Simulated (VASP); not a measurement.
# MoSeS in VASP: single point with PBEsol+D4

Aim: the single point of MoSeS with PBEsol+D4.

Everything below comes from runs of VASP 6.6.1. Logs are shortened: lines on timing, memory, paths and dates and some standing lists are left out, and cuts for length are marked.

### Step 1. The cell of the first run

The cell holds a slab with vacuum, 3 atoms: a = 3.185 Å, b = 3.185 Å, c = 25.980 Å, α = 90.00°, β = 90.00°, γ = 120.00°.

### Step 2. Single point, PBEsol+D4

INCAR

```
  ALGO = Normal
  DIPOL = 0.5 0.5 0.358
  EDIFF = 1E-6
  ENCUT = 400
  GGA = PS
  GGA_COMPAT = F
  IDIPOL = 3
  ISIF = 2
  ISMEAR = 0
  IVDW = 13
  LASPH = T
  LCHARG = F
  LDIPOL = T
  LREAL = F
  LWAVE = F
  NBANDS = 20
  NELM = 120
  NELMDL = -8
  PREC = Accurate
  SIGMA = 0.04
```

KPOINTS

```
k-points
0
Gamma
  12 12 1
```

POSCAR

```
MoSeS
1.0
    3.1854282926      0.0000000000      0.0000000000
   -1.5927141463      2.7586618233      0.0000000000
    0.0000000000      0.0000000000     25.9800000000
S Mo Se
1 1 1
Direct
    0.6666666667      0.3333333333      0.2965178379
    0.3333333333      0.6666666667      0.3553343179
    0.6666666667      0.3333333333      0.4206985226
```

Potentials or basis: VASP PAW PBE potentials, release 64 (S, Mo_sv, Se).

The run is started by

```console
$ cat potpaw_PBE.64/S/POTCAR potpaw_PBE.64/Mo_sv/POTCAR potpaw_PBE.64/Se/POTCAR > POTCAR
$ mpirun -np 1 vasp_std > vasp.out
```

OUTCAR:

```text
EDIFF = 1E-6
   ENCUT = 400
   GGA = PS
   ISIF = 2
   ISMEAR = 0
   IVDW = 13
   LASPH = T
   LREAL = F
   NELM = 120
   NELMDL = -8
   PREC = Accurate

 ion  position               nearest neighbor table
   1  0.667  0.333  0.297-   2 2.39   2 2.39   2 2.39
   2  0.333  0.667  0.355-   1 2.39   1 2.39   1 2.39   3 2.50   3 2.50   3 2.50
   3  0.667  0.333  0.421-   2 2.50   2 2.50   2 2.50

  LATTYP: Found a hexagonal cell.
 ALAT       =     3.1854282926
 C/A-ratio  =     8.1558891344

  Lattice vectors:

 A1 = (   3.1854282926,   0.0000000000,   0.0000000000)
 A2 = (  -1.5927141463,   2.7586618233,   0.0000000000)
 A3 = (   0.0000000000,   0.0000000000,  25.9800000000)

Analysis of symmetry for initial positions (statically):
=====================================================================
 Subroutine PRICEL returns:
 Original cell was already a primitive cell.

 Routine SETGRP: Setting up the symmetry group for a
 hexagonal supercell.

 Subroutine GETGRP returns: Found  6 space group operations
 (whereof  6 operations were pure point group operations)
 out of a pool of 24 trial point group operations.

The static configuration has the point symmetry C_3v.

Analysis of symmetry for dynamics (positions and initial velocities):
=====================================================================
 Subroutine PRICEL returns:
 Original cell was already a primitive cell.

 Routine SETGRP: Setting up the symmetry group for a
 hexagonal supercell.

 Subroutine GETGRP returns: Found  6 space group operations
 (whereof  6 operations were pure point group operations)
 out of a pool of 24 trial point group operations.

The dynamic configuration has the point symmetry C_3v.

 Subroutine INISYM returns: Found  6 space group operations
 (whereof  6 operations are pure point group operations),
 and found     1 'primitive' translations

----------------------------------------------------------------------------------------

                                     Primitive cell

  volume of cell :     228.2998

  direct lattice vectors                    reciprocal lattice vectors
     3.185428293  0.000000000  0.000000000     0.313929528  0.181247297  0.000000000
    -1.592714146  2.758661823  0.000000000     0.000000000  0.362494595  0.000000000
     0.000000000  0.000000000 25.980000000     0.000000000  0.000000000  0.038491147

  length of vectors
     3.185428293  3.185428293 25.980000000     0.362494595  0.362494595  0.038491147
[... 83 lines left out ...]
   ISIF   =      2    stress and relaxation
   ISYM   =      2    0-nonsym 1-usesym 2-fastsym
   POTIM  = 0.5000    time-step for ionic-motion
   TEBEG  =    0.0;   TEEND  =   0.0 temperature during run
   PSTRESS=    0.0 pullay stress
   NELECT =      26.0000    total number of electrons
   NUPDOWN=      -1.0000    fix difference up-down
   EMIN   =  10.00;   EMAX   =-10.00  energy-range for DOS
   EFERMI =   0.00;   METHOD = LEGACY
   ISMEAR =     0;   SIGMA  =   0.04  broadening in eV -4-tet -1-fermi 0-gaus
   EFERMI_NEDOS =   21; number of points for ismear=-14 and -15
   IALGO  =     38    algorithm
   IMIX   =      4    mixing-type and parameters
     AMIX     =   0.40;   BMIX     =  1.00
     AMIX_MAG =   1.60;   BMIX_MAG =  1.00
  volume/ion in A,a.u.               =      76.10       513.55
  Fermi-wavevector in a.u.,A,eV,Ry     =   0.793531  1.499557  8.567482  0.629692
  Thomas-Fermi vector in A             =   1.899485
   LORBIT       =      0    0 simple, 1 ext, 2 COOP (PROOUT), +10 PAW based schemes
   GGA     = PS    functional components
   LHFCALC =     F    Hartree Fock is set to
   AEXX    =    0.0000 exact exchange contribution
   IVDW    =    13    specifies the selected vdW correction
   LEPSILON=     F    determine dielectric tensor
   LRPA    =     F    only Hartree local field effects (RPA)
 non-spin polarized calculation
 Gauss-broadening in eV      SIGMA  =   0.04
  energy-cutoff  :      400.00
  volume of cell :      228.30
 maximum number of plane-waves:      4178
 NGX is ok and might be reduce to    24
   NGX = 11   NGY = 11   NGZ = 85

 dipolmoment           0.000000      0.000000      0.000015 electrons x Angstroem

 number of electron      26.0000000 magnetization

 dipolmoment           0.000000      0.000000     -0.034214 electrons x Angstroem

 Free energy of the ion-electron system (eV)
  ---------------------------------------------------
  ext. energy  EPLUGINS =         0.00000000
  ---------------------------------------------------
  free energy    TOTEN  =       -22.47644123 eV

  energy without entropy =      -22.47644123  energy(sigma->0) =      -22.47644123

 E-fermi :  -2.4910     XC(G=0):  -3.0667

 val. band max:       -2.6708493889   @ k =   0.3333   0.3333   0.0000
 cond. band min:      -0.9279326110   @ k =   0.1667   0.1667   0.0000
 fundamental gap:      1.7429167779
 Fermi energy:        -2.4909776473

 k-point     1 :       0.0000    0.0000    0.0000
  band No.  band energies     occupation
      1     -63.3125      2.00000
      2     -37.5450      2.00000
      3     -37.2819      2.00000
      4     -37.2819      2.00000
      5     -17.1087      2.00000
      6     -15.7254      2.00000
[... 426 lines left out ...]
     19       4.5205      0.00000
     20       6.7920      0.00000

------------------------ aborting loop because EDIFF is reached ----------------------------------------

 vacuum level on the upper side and lower side of the slab       (xc-potential included)        -0.352         0.337

  DFT-D4 for vdW energy calculation

  Edisp (eV):   -0.54148

  FORCE on cell =-STRESS in cart. coord.  units (eV):
  Direction    XX          YY          ZZ          XY          YZ          ZX
  --------------------------------------------------------------------------------------
  -------------------------------------------------------------------------------------
  Total      -0.00533    -0.00533     0.07116     0.00000     0.00000     0.00000
  in kB      -0.03741    -0.03741     0.49942     0.00000     0.00000     0.00000
  external pressure =        0.14 kB  Pullay stress =        0.00 kB

 VOLUME and BASIS-vectors are now :
 -----------------------------------------------------------------------------
  energy-cutoff  :      400.00
  volume of cell :      228.30
      direct lattice vectors                 reciprocal lattice vectors
     3.185428293  0.000000000  0.000000000     0.313929528  0.181247297  0.000000000
    -1.592714146  2.758661823  0.000000000     0.000000000  0.362494595  0.000000000
     0.000000000  0.000000000 25.980000000     0.000000000  0.000000000  0.038491147

 POSITION                                       TOTAL-FORCE (eV/Angst)
 -----------------------------------------------------------------------------------
      1.59271      0.91955      7.70353         0.000000     -0.000000     -0.008193
     -0.00000      1.83911      9.23159         0.000000      0.000000     -0.089640
      1.59271      0.91955     10.92975        -0.000000      0.000000      0.097833
 -----------------------------------------------------------------------------------
    total drift:                                0.000000     -0.000000      0.000035

  FREE ENERGIE OF THE ION-ELECTRON SYSTEM (eV)
  ---------------------------------------------------
  free  energy   TOTEN  =       -23.0179165850 eV

  energy  without entropy=      -23.0179165850  energy(sigma->0) =      -23.01791659

 vacuum level on the upper side and lower side of the slab         2.619         3.324
```

It took 3.5 min on 1 thread of AMD EPYC 7R13, shared host; peak memory 0.29 GiB.

Results:

| Item | Value |
| --- | --- |
| Free energy | -23.0179 eV |
| Largest force | 0.098 eV/Å |
| Band gap on the k mesh | 1.74 eV (least direct gap 1.76 eV) |
| Dispersion energy per atom | -0.180 eV |

Forces on the atoms (eV/Å):
```
S    0.000  0.000 -0.008
Mo   0.000  0.000 -0.090
Se   0.000  0.000  0.098
```

Caveat: the PAW data sets were made with another functional, which shifts forces and pressure a little.
